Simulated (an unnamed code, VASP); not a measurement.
Ge2F3: VASP beside the unnamed code

```
Ge F
1.0
     2.68797   -4.06558    0.00000
     2.68797    4.06558    0.00000
     0.00000    0.00000    3.47185
Ge F
2 3
Direct
  0.00000 0.50000 0.00000
  0.50000 0.00000 0.00000
  0.65460 0.34540 0.50000
  0.34540 0.65460 0.50000
  0.00000 0.00000 0.50000
```

Alike in both runs: task relaxation of cell and atoms; functional PBE; k mesh 4 × 4 × 6; occupations gaussian, width 0.1 eV; no spin polarisation.

|  | VASP | unnamed code |
| --- | --- | --- |
| version | VASP 6.6.1 | unnamed code |
| potentials or method | VASP PAW PBE potentials, release 64 (Ge_d, F) | scalar-relativistic, plane waves, PAW |
| plane-wave cutoff (eV) | 600 | 420 |
| valence electrons in the cell | 49 | 49 |

|  | VASP | unnamed code | unnamed code less VASP |
| --- | --- | --- | --- |
| gap on the k mesh at the Fermi level, each at its own relaxed structure (eV) | none | none | - |
| relaxed volume (Å³/atom) | 15.38 | 15.44 | +0.058 |
| relaxed length of the cell vector where the two differ most in proportion (Å) | 4.894 | 4.911 | +0.0162 |

A gap of «none» marks a metal or a gap that the smearing closes.

Run times:

|  | VASP | unnamed code |
| --- | --- | --- |
| wall time | not given | 21 s |
| run on | 1 core | 1 thread |
| processor | Intel Xeon 6975P-C (Granite Rapids) | Arm Neoverse V1 |
| launch command | `mpirun -np 1 vasp_std > vasp.out` | `dft run input.yaml --threads 1 --pin off --max-ram 2560MiB --backend cpu --events-out ev --progress --plain --runs-dir out` |

Each run was timed once on a host shared with other jobs, which can slow it. The unnamed code's time covers its whole relaxation, of 5 steps. The unnamed code was a development build. These times show the scale of the cost.
